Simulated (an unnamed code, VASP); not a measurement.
**Two plane-wave programs on BiP2**

```xyz
3
Lattice="0.0000 3.3626 3.3626 3.3626 0.0000 3.3626 3.3626 3.3626 0.0000" Properties=species:S:1:pos:R:3 pbc="T T T"
Bi    0.0000    0.0000    0.0000
P     1.6813    1.6813    1.6813
P     5.0439    5.0439    5.0439
```

Alike in both runs: functional PBE; k mesh 12 × 12 × 12; occupations gaussian, width 0.1 eV; no spin polarisation.

The unnamed code relaxed the structure, and its values are those at the end. VASP's run is a single point on that final structure, the one shown.

```csv
,VASP,unnamed code
version,VASP 6.6.1,unnamed code
potentials or method,"VASP PAW PBE potentials, release 64 (Bi_d, P)","scalar-relativistic, plane waves, PAW"
plane-wave cutoff (eV),520,420
valence electrons in the cell,25,25
```

|  | VASP | unnamed code | unnamed code less VASP |
| --- | --- | --- | --- |
| gap on the k mesh at the Fermi level (eV) | none | none | - |
| pressure (GPa) | 0.0 | 0.0 | +0.03 |

A gap of «none» marks a metal or a gap that the smearing closes.

Spin-orbit coupling is off throughout.

Run times:

- unnamed code: 21 s of wall time on 1 thread of an Arm Neoverse V1, started by `dft run input.yaml --threads 1 --pin off --max-ram 2560MiB --backend cpu --events-out ev --progress --plain --runs-dir out`.

Each time is that of a single run on a host shared with other jobs, which can slow it. The unnamed code's time covers its whole relaxation, of 3 steps. The unnamed code was a development build. These times show the scale of the cost.
